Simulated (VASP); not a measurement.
A run of VASP 6.6.1:

POSCAR

```
K2S
1.0
    0.0000000000      3.7027187156      3.7027187156
    3.7027187156      0.0000000000      3.7027187156
    3.7027187156      3.7027187156      0.0000000000
K S
2 1
Direct
    0.2500000000      0.2500000000      0.2500000000
    0.7500000000      0.7500000000      0.7500000000
    0.0000000000      0.0000000000      0.0000000000
```

File INCAR.step1:

```
  ALGO = Normal
  EDIFF = 1E-5
  ENCUT = 400
  GGA = PE
  GGA_COMPAT = F
  ISIF = 2
  ISMEAR = 0
  LASPH = T
  LCHARG = F
  LREAL = F
  LWAVE = T
  NBANDS = 19
  NELM = 120
  PREC = Accurate
  SIGMA = 0.01
```

The input INCAR.step2:

```
  AEXX = 1.0
  AGGAC = 0.0
  ALDAC = 0.0
  ALGO = Normal
  EDIFF = 1E-6
  ENCUT = 400
  GGA = PE
  GGA_COMPAT = F
  ISIF = 2
  ISMEAR = 0
  ISTART = 1
  LASPH = T
  LCHARG = F
  LHFCALC = T
  LREAL = F
  LWAVE = F
  NBANDS = 19
  NELM = 120
  PREC = Accurate
  PRECFOCK = Normal
  SIGMA = 0.01
```

File KPOINTS:

```
k-points
0
Gamma
  4 4 4
```

Potentials or basis: VASP PAW PBE potentials, release 64 (K_sv, S).

The run is started by

```console
$ cat potpaw_PBE.64/K_sv/POTCAR potpaw_PBE.64/S/POTCAR > POTCAR
$ cp INCAR.step1 INCAR
$ mpirun -np 1 vasp_std > vasp.out
$ cp INCAR.step2 INCAR
$ mpirun -np 1 vasp_std > vasp.out
```

Hardware: 1 thread of Oxide Virtual Turin-like Processor, on a shared host.

Task: How long does it take, and how much memory?

Result: Wall time 31 min on 1 thread of Oxide Virtual Turin-like Processor, with other jobs on the host, peak memory 0.18 GiB. Counts: k points 8.
